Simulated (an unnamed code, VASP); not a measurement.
# One calculation of Si2W, two programs

```
CELL_PARAMETERS angstrom
-1.66933 1.66933 3.82744
1.66933 -1.66933 3.82744
1.66933 1.66933 -3.82744
ATOMIC_POSITIONS crystal
Si 0.33457 0.33457 0.00000
Si 0.66543 0.66543 0.00000
W 0.00000 0.00000 0.00000
```

Alike in both runs: task single point; functional PBE; k mesh 18 × 18 × 18; occupations gaussian, width 0.15 eV; no spin polarisation.

```csv
,VASP,unnamed code
version,VASP 6.6.1,unnamed code
potentials or method,"VASP PAW PBE potentials, release 64 (Si, W_sv)","scalar-relativistic, plane waves, PAW"
plane-wave cutoff (eV),520,420
valence electrons in the cell,22,22
```

|  | VASP | unnamed code | unnamed code less VASP |
| --- | --- | --- | --- |
| gap on the k mesh at the Fermi level (eV) | none | none | - |
| pressure (GPa) | -6.0 | -6.0 | -0.01 |
| traceless stress, the component that is largest in VASP (GPa) | 15.44 | 15.48 | +0.041 |
| rms of the force components (eV/Å) | 0.040 | 0.039 | -0.0005 |

Atom by atom the forces differ by 0.001 eV/Å (rms over components). A gap of «none» marks a metal or a gap that the smearing closes.

Spin-orbit coupling is off throughout.

Cost of the runs:

- unnamed code: 16 s of wall time on 2 threads of an Arm Neoverse N1, started by `dft run input.yaml --threads 2 --pin off --max-ram 4096MiB --backend cpu --events-out ev --progress --plain --runs-dir out`.

Each time is that of a single run on a host shared with other jobs, which can slow it. A time includes anything else that the run computed. The unnamed code was a development build.
